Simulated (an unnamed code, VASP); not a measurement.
# Mo in VASP and in the unnamed code

```xyz
5
Lattice="2.6943 0.0000 0.0000 -0.8981 2.5402 0.0000 0.0000 0.0000 24.7996" Properties=species:S:1:pos:R:3 pbc="T T T"
Mo    0.0000    0.0000    8.0907
Mo    0.8981    1.2701   10.1884
Mo    0.0000    0.0000   12.3998
Mo    0.8981    1.2701   14.6112
Mo    0.0000    0.0000   16.7089
```

Alike in both runs: functional LDA; k mesh 13 × 13 × 1; occupations fermi-dirac, width 0.05 eV; no spin polarisation.

The unnamed code relaxed the structure, and its values are those at the end. VASP's run is a single point on that final structure, the one shown.

```csv
,VASP,unnamed code
version,VASP 6.6.1,unnamed code
potentials or method,"VASP PAW LDA potentials, release 64 (Mo_sv)","PAW with the unnamed code's default frozen-core files, scalar-relativistic"
plane-wave cutoff (eV),520,420
valence electrons in the cell,70,70
```

The unnamed code gave:

| Quantity | Value |
| --- | --- |
| rms of the force components (eV/Å) | 0.002 |

**Question.** What did VASP give for the same quantities?

**Answer.** rms of the force components (eV/Å): 0.026.

LDA's correlation is that of Perdew and Zunger in VASP and of Perdew and Wang (1992) in the unnamed code. The unnamed code's warnings: stress scf threshold loose, xc potential rough in thin density.

Cost of the runs:

- unnamed code: 118 s of wall time on 2 threads of an Arm Neoverse V1, started by `dft run input.yaml --threads 2 --pin off --max-ram 4096MiB --backend cpu --events-out ev --progress --plain --runs-dir out`.

Each run was timed once on a shared host, so it is rough. The unnamed code's time covers its whole relaxation, of 5 steps. The unnamed code was a development build.
